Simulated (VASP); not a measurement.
# HBr (P1) in VASP: further runs

The runs below take HBr through single point, with LDA.

Everything below comes from runs of VASP 6.6.1. Logs are shortened: lines on timing, memory, paths and dates and some standing lists are left out, and cuts for length are marked.

### 1 The cell of the first run

The typed cell holds 2 atoms: a = 4.140 Å, b = 4.112 Å, c = 3.958 Å, α = 61.70°, β = 60.97°, γ = 57.33°.

### 2 Single point, LDA

Contents of INCAR:

```
SYSTEM = HBr
  PREC = Accurate
  ENCUT = 520
  EDIFF = 1E-6
  ISMEAR = -1
  SIGMA = 0.02
  LREAL = .FALSE.
  LASPH = .TRUE.
  NELM = 100
  ALGO = Normal
  ISIF = 2
  LWAVE = .FALSE.
  LCHARG = .TRUE.
  LELF = .TRUE.
  LVHAR = .TRUE.
  NBANDS = 11
```

Contents of KPOINTS:

```
regular mesh
0
G
  7 7 7
  0 0 0
```

Contents of POSCAR:

```
HBr
1.0
    0.0000000000      2.8200000000      3.0315000000
    2.7775000000      0.0000000000      3.0315000000
    2.7775000000      2.8200000000      0.0000000000
H Br
1 1
Direct
    0.0371891281     -0.1493131591     -0.0690033125
    0.4628108119      0.6493132191      0.7356700392
```

Potentials or basis: VASP PAW LDA potentials, release 64 (H, Br).

Run with:

```console
$ cat potpaw_LDA.64/H/POTCAR potpaw_LDA.64/Br/POTCAR > POTCAR
$ mpirun -np 1 vasp_std > vasp.out
```

OUTCAR:

```text
SYSTEM = HBr
   PREC = Accurate
   ENCUT = 520
   EDIFF = 1E-6
   ISMEAR = -1
   LREAL = .FALSE.
   LASPH = .TRUE.
   NELM = 100
   ISIF = 2

 ion  position               nearest neighbor table
   1  0.037  0.851  0.931-   2 1.45
   2  0.463  0.649  0.736-   1 1.45

  LATTYP: Found a face centered orthorhombic cell.
 ALAT       =     5.5550000000
 B/A-ratio  =     1.0153015302
 C/A-ratio  =     1.0914491449

  Lattice vectors:

 A1 = (   0.0000000000,   2.8200000000,   3.0315000000)
 A2 = (   2.7775000000,   0.0000000000,   3.0315000000)
 A3 = (   2.7775000000,   2.8200000000,   0.0000000000)

Analysis of symmetry for initial positions (statically):
=====================================================================
 Subroutine PRICEL returns:
 Original cell was already a primitive cell.

 Routine SETGRP: Setting up the symmetry group for a
 face centered orthorhombic supercell.

 Subroutine GETGRP returns: Found  1 space group operations
 (whereof  1 operations were pure point group operations)
 out of a pool of  8 trial point group operations.

The static configuration has the point symmetry C_1 .

Analysis of symmetry for dynamics (positions and initial velocities):
=====================================================================
 Subroutine PRICEL returns:
 Original cell was already a primitive cell.

 Routine SETGRP: Setting up the symmetry group for a
 face centered orthorhombic supercell.

 Subroutine GETGRP returns: Found  1 space group operations
 (whereof  1 operations were pure point group operations)
 out of a pool of  8 trial point group operations.

The dynamic configuration has the point symmetry C_1 .

 Subroutine INISYM returns: Found  1 space group operations
 (whereof  1 operations are pure point group operations),
 and found     1 'primitive' translations

----------------------------------------------------------------------------------------

                                     Primitive cell

  volume of cell :      47.4888

  direct lattice vectors                    reciprocal lattice vectors
     0.000000000  2.820000000  3.031500000    -0.180018002  0.177304965  0.164934851
     2.777500000  0.000000000  3.031500000     0.180018002 -0.177304965  0.164934851
     2.777500000  2.820000000  0.000000000     0.180018002  0.177304965 -0.164934851

  length of vectors
     4.140337215  4.111508057  3.958144294     0.301740015  0.301740015  0.301740015

  position of ions in fractional coordinates (direct lattice)
     0.037189128  0.850686841  0.930996687
     0.462810812  0.649313219  0.735670039

  ion indices of the primitive-cell ions
   primitive index   ion index
                 1           1
                 2           2

----------------------------------------------------------------------------------------

 KPOINTS: regular mesh

Automatic generation of k-mesh.
 Grid dimensions read from file:
 generate k-points for:    7    7    7

 Generating k-lattice:

  Cartesian coordinates                     Fractional coordinates (reciprocal lattice)
    -0.025716857  0.025329281  0.023562122     0.142857143  0.000000000  0.000000000
     0.025716857 -0.025329281  0.023562122     0.000000000  0.142857143  0.000000000
     0.025716857  0.025329281 -0.023562122     0.000000000  0.000000000  0.142857143

  Length of vectors
     0.043105716  0.043105716  0.043105716

  Shift w.r.t. Gamma in fractional coordinates (k-lattice)
     0.000000000  0.000000000  0.000000000

 Subroutine IBZKPT returns following result:
 ===========================================

 Found    172 irreducible k-points:

 Following reciprocal coordinates:
            Coordinates               Weight
  0.000000  0.000000  0.000000      1.000000
  0.142857 -0.000000 -0.000000      2.000000
 -0.142857 -0.142857 -0.142857      2.000000
 -0.000000  0.000000  0.142857      2.000000
  0.000000  0.142857  0.000000      2.000000
  0.285714 -0.000000  0.000000      2.000000
[... 16 lines left out ...]
 -0.428571  0.142857  0.000000      2.000000
  0.428571  0.428571 -0.428571      2.000000
 [... further k-points ...]
   k-points           NKPTS =    172   k-points in BZ     NKDIM =    172   number of bands    NBANDS=     11
   number of dos      NEDOS =    301   number of ions     NIONS =      2
   total plane-waves  NPLWV =  30720
   dimension x,y,z NGX =    32 NGY =   32 NGZ =   30
   dimension x,y,z NGXF=    64 NGYF=   64 NGZF=   60
   ions per type =               1   1
   NGX,Y,Z   is equivalent  to a cutoff of  12.85, 12.94, 12.60 a.u.
   NGXF,Y,Z  is equivalent  to a cutoff of  25.70, 25.88, 25.20 a.u.
 SYSTEM =  HBr
   PREC   = accura    normal or accurate (medium, high low for compatibility)
   ISTART =      0    job   : 0-new  1-cont  2-samecut
   ICHARG =      2    charge: 1-file 2-atom 10-const
   ISPIN  =      1    spin polarized calculation?
   LNONCOLLINEAR =      F non collinear calculations
   LSORBIT =      F    spin-orbit coupling
   LASPH  =      T    aspherical Exc in radial PAW
   ENCUT  =  520.0 eV  38.22 Ry    6.18 a.u.   7.70  7.64  7.36*2*pi/ulx,y,z
   NELM   =    100;   NELMIN=  2; NELMDL= -5     # of ELM steps
   EDIFF  = 0.1E-05   stopping-criterion for ELM
   LREAL  =      F    real-space projection
   EDIFFG = 0.1E-04   stopping-criterion for IOM
   NSW    =      0    number of steps for IOM
   IBRION =     -1    ionic relax: 0-MD 1-quasi-New 2-CG
   NFREE  =      0    steps in history (QN), initial steepest desc. (CG)
   ISIF   =      2    stress and relaxation
   ISYM   =      2    0-nonsym 1-usesym 2-fastsym
   POTIM  = 0.5000    time-step for ionic-motion
   TEBEG  =    0.0;   TEEND  =   0.0 temperature during run
   PSTRESS=    0.0 pullay stress
   NELECT =       8.0000    total number of electrons
   NUPDOWN=      -1.0000    fix difference up-down
   EMIN   =  10.00;   EMAX   =-10.00  energy-range for DOS
   EFERMI =   0.00;   METHOD = LEGACY
   ISMEAR =    -1;   SIGMA  =   0.02  broadening in eV -4-tet -1-fermi 0-gaus
   EFERMI_NEDOS =   21; number of points for ismear=-14 and -15
   IALGO  =     38    algorithm
   IMIX   =      4    mixing-type and parameters
     AMIX     =   0.40;   BMIX     =  1.00
     AMIX_MAG =   1.60;   BMIX_MAG =  1.00
  volume/ion in A,a.u.               =      23.74       160.23
  Fermi-wavevector in a.u.,A,eV,Ry     =   0.904152  1.708599 11.122628  0.817490
  Thomas-Fermi vector in A             =   2.027564
   LORBIT       =      0    0 simple, 1 ext, 2 COOP (PROOUT), +10 PAW based schemes
   GGA     = CA    functional components
   LHFCALC =     F    Hartree Fock is set to
   AEXX    =    0.0000 exact exchange contribution
   IVDW    =     0    specifies the selected vdW correction
   LEPSILON=     F    determine dielectric tensor
   LRPA    =     F    only Hartree local field effects (RPA)
 non-spin polarized calculation
  energy-cutoff  :      520.00
  volume of cell :       47.49
 maximum number of plane-waves:      1299
   NGX = 15   NGY = 15   NGZ = 15

 number of electron       7.9999999 magnetization

 Free energy of the ion-electron system (eV)
  ---------------------------------------------------
  ext. energy  EPLUGINS =         0.00000000
  ---------------------------------------------------
  free energy    TOTEN  =        -5.88082049 eV

  energy without entropy =       -5.88082049  energy(sigma->0) =       -5.88082049

 E-fermi :  -1.6087     XC(G=0):  -7.5891

 val. band max:       -2.0271713314   @ k =   0.0000   0.0000   0.0000
 cond. band min:       1.4555968613   @ k =   0.0000   0.0000   0.0000
 fundamental gap:      3.4827681927
 Fermi energy:        -1.6087180749

 k-point     1 :       0.0000    0.0000    0.0000
  band No.  band energies     occupation
      1     -16.2449      2.00000
      2      -5.4872      2.00000
      3      -2.0925      2.00000
      4      -2.0272      2.00000
      5       1.4556      0.00000
      6       5.4085      0.00000
      7       8.2112      0.00000
      8       9.1590      0.00000
      9      10.7423      0.00000
     10      11.0202      0.00000
     11      11.8829      0.00000

 k-point     2 :       0.1429   -0.0000   -0.0000
  band No.  band energies     occupation
      1     -16.1731      2.00000
      2      -5.9475      2.00000
      3      -2.1771      2.00000
      4      -2.0809      2.00000
      5       2.2696      0.00000
      6       5.0042      0.00000
      7       8.6357      0.00000
      8       9.2608      0.00000
      9      10.1055      0.00000
     10      10.8480      0.00000
     11      12.2504      0.00000

 k-point     3 :      -0.1429   -0.1429   -0.1429
  band No.  band energies     occupation
      1     -16.1966      2.00000
      2      -5.5190      2.00000
      3      -2.5655      2.00000
      4      -2.1358      2.00000
      5       1.7648      0.00000
      6       5.7499      0.00000
      7       8.1369      0.00000
      8       8.7574      0.00000
      9      10.5578      0.00000
     10      11.2939      0.00000
     11      11.6980      0.00000

 k-point     4 :      -0.0000    0.0000    0.1429
  band No.  band energies     occupation
      1     -16.1899      2.00000
      2      -5.6484      2.00000
      3      -2.4787      2.00000
      4      -2.1240      2.00000
      5       1.9685      0.00000
      6       5.7038      0.00000
      7       7.9236      0.00000
      8       8.8342      0.00000
      9      10.5571      0.00000
     10      11.1055      0.00000
     11      12.1319      0.00000
[... 239 lines left out ...]
 k-point    22 :       0.1429    0.4286    0.0000
  band No.  band energies     occupation
      1     -15.9555      2.00000
      2      -6.3032      2.00000
      3      -3.6864      2.00000
      4      -2.2778      2.00000
      5       3.3529      0.00000
      6       6.4259      0.00000
      7       6.9796      0.00000
      8       8.7184      0.00000
      9      10.6857      0.00000
     10      12.7680      0.00000
     11      13.7002      0.00000

 k-point    23 :      -0.4286    0.1429    0.0000
  band No.  band energies     occupation
      1     -15.8251      2.00000
      2      -7.4022      2.00000
      3      -2.8218      2.00000
      4      -2.2932      2.00000
      5       3.9705      0.00000
      6       6.9526      0.00000
      7       7.6810      0.00000
      8       8.7333      0.00000
      9      10.2414      0.00000
     10      12.6064      0.00000
     11      12.8684      0.00000

 k-point    24 :       0.4286    0.4286   -0.4286
  band No.  band energies     occupation
      1     -15.9524      2.00000
      2      -5.8205      2.00000
      3      -3.9986      2.00000
      4      -2.5928      2.00000
      5       2.4099      0.00000
      6       6.6922      0.00000
      7       8.1049      0.00000
      8       8.2331      0.00000
      9      11.4528      0.00000
     10      12.4666      0.00000
     11      13.7380      0.00000

 [... further k-points ...]
[... 5 lines left out ...]
  --------------------------------------------------------------------------------------
  -------------------------------------------------------------------------------------
  Total       -0.3255676     -0.2798910     -0.2990181      0.2039864     -0.1352124      0.1472276
  in kB      -10.9840135     -9.4429736    -10.0882830      6.8820999     -4.5618017      4.9671719
  external PRESSURE =     -10.1717567 kB  Pullay stress =       0.0000000 kB

 VOLUME and BASIS-vectors are now :
 -----------------------------------------------------------------------------
  energy-cutoff  :      520.00
  volume of cell :       47.49
      direct lattice vectors                 reciprocal lattice vectors
     0.000000000  2.820000000  3.031500000    -0.180018002  0.177304965  0.164934851
     2.777500000  0.000000000  3.031500000     0.180018002 -0.177304965  0.164934851
     2.777500000  2.820000000  0.000000000     0.180018002  0.177304965 -0.164934851

 POSITION                                       TOTAL-FORCE (eV/Angst)
 -----------------------------------------------------------------------------------
      4.94863      2.73028      2.69160         0.010474     -0.012231     -0.008094
      3.84679      3.37972      3.37140        -0.010474      0.012231      0.008094
 -----------------------------------------------------------------------------------
    total drift:                                0.000114      0.000029      0.000025

  FREE ENERGIE OF THE ION-ELECTRON SYSTEM (eV)
  ---------------------------------------------------
  free  energy   TOTEN  =        -5.8808204904 eV

  energy  without entropy=       -5.8808204904  energy(sigma->0) =       -5.88082049
```

Run time: 2.1 min. Hardware: 1 thread of Intel Xeon 8259CL, shared host; peak memory 0.22 GiB.

Results:

| Property | Result |
| --- | --- |
| Free energy | -5.8808 eV |
| Pressure | -1.0 GPa |
| Largest force | 0.018 eV/Å |
| Band gap on the k mesh | 3.48 eV, direct |

Forces on the atoms (eV/Å):
```
H    0.010 -0.012 -0.008
Br  -0.010  0.012  0.008
```

Stress tensor (GPa, compression positive):
```
-1.10  0.69  0.50
 0.69 -0.94 -0.46
 0.50 -0.46 -1.01
```

A k mesh can miss the band edges. Expect the measured gap to be larger: semilocal functionals such as LDA lack the derivative discontinuity.

### 3 Single point, LDA

Contents of INCAR:

```
SYSTEM = HBr
ALGO = Normal
EDIFF = 1E-6
ENCUT = 520
ISIF = 2
ISMEAR = -1
LASPH = .True.
LCHARG = .True.
LELF = .True.
LREAL = .False.
LVHAR = .True.
LWAVE = .False.
NBANDS = 11
NELM = 80
PREC = Accurate
SIGMA = 0.02
```

Contents of KPOINTS:

```
k-points
0
Gamma
  7 7 7
  0 0 0
```

Contents of POSCAR:

```
HBr
1.0
    0.0000000000      2.8200000000      3.0315000000
    2.7775000000      0.0000000000      3.0315000000
    2.7775000000      2.8200000000      0.0000000000
H Br
1 1
Direct
    0.0614280350     -0.1305805998     -0.1291688152
    0.4385718450      0.6305807198      0.9625022685
```

Potentials or basis: VASP PAW LDA potentials, release 64 (H, Br).

Run with:

```console
$ cat potpaw_LDA.64/H/POTCAR potpaw_LDA.64/Br/POTCAR > POTCAR
$ mpirun -np 1 vasp_std > vasp.out
```

It took 2 min on 1 thread of Intel Xeon 8259CL, shared host; peak memory 0.22 GiB.

The run converged. Its results:

* Free energy: -5.8869 eV
* Pressure: -1.0 GPa
* Largest force: 0.052 eV/Å
* Band gap on the k mesh: 3.58 eV, direct

Forces in eV/Å, atoms in the order of the input:
```
H   -0.020 -0.048  0.003
Br   0.020  0.048 -0.003
```

Stress tensor (GPa, compression positive):
```
-0.98  0.53  0.25
 0.53 -1.07 -0.33
 0.25 -0.33 -0.95
```

Levels at points of the mesh, in eV from the valence-band top:
| k point | band 2 | band 3 | band 4 | band 5 | band 6 | band 7 |
| --- | --- | --- | --- | --- | --- | --- |
| (0.00, 0.00, 0.00) | -3.50 | -0.06 | 0.00 | 3.58 | 7.74 | 10.27 |

A k mesh can miss the band edges. As with any semilocal functional, this LDA gap is likely too small.

### 4 Single point, LDA

Contents of INCAR:

```
SYSTEM = HBr
PREC     = Accurate       ! precision mode
ENCUT    = 520            ! plane-wave cutoff, eV
EDIFF    = 1E-6           ! SCF threshold, eV
ISMEAR   = -1             ! smearing method
SIGMA    = 0.02           ! smearing width, eV
LREAL    = .False.        ! projectors in reciprocal space
LASPH    = .True.         ! aspherical terms in the spheres
NELM     = 80             ! most SCF steps
ALGO     = Normal         ! electronic algorithm
ISIF     = 2              ! what is computed and relaxed
LWAVE    = .False.        ! write WAVECAR
LCHARG   = .True.         ! write CHGCAR
GGA      = CA             ! functional
LELF     = .True.         ! ELF
LVHAR    = .True.       
NBANDS   = 11             ! bands
```

Contents of KPOINTS:

```
Automatic mesh
0
Gamma
  7 7 7
  0 0 0
```

Contents of POSCAR:

```
HBr
1.0
    0.0000000000      2.8200000000      3.0315000000
    2.7775000000      0.0000000000      3.0315000000
    2.7775000000      2.8200000000      0.0000000000
H Br
1 1
Direct
    0.1776427204     -0.1391726561     -0.1732593871
    0.3223572796      0.6391726561      1.1732593871
```

Run with:

```console
$ cat potpaw_LDA.64/H/POTCAR potpaw_LDA.64/Br/POTCAR > POTCAR
$ mpirun -np 1 vasp_std > vasp.out
```

It took 2 min on 1 thread of Intel Xeon 8259CL, shared host; peak memory 0.22 GiB.

Results (log left out):

```yaml
Free_energy: -5.8916 eV
Pressure: -1.1 GPa
Largest_force: 0.046 eV/Å
Band_gap_on_the_k_mesh: 3.63 eV, direct
```

Forces on the atoms (eV/Å):
```
H    0.045 -0.012 -0.003
Br  -0.045  0.012  0.003
```

Stress tensor (GPa, compression positive):
```
-1.02 -0.55  0.13
-0.55 -1.20  0.23
 0.13  0.23 -0.99
```

Levels at points of the mesh, in eV from the valence-band top:
```csv
k point,band 1,band 2,band 3,band 4,band 5,band 6,band 7,band 8
"(0.00, 0.00, 0.00)",-14.19,-3.51,-0.04,0.00,3.63,7.96,10.42,11.36
```

(Continued in part 2 of 2.)
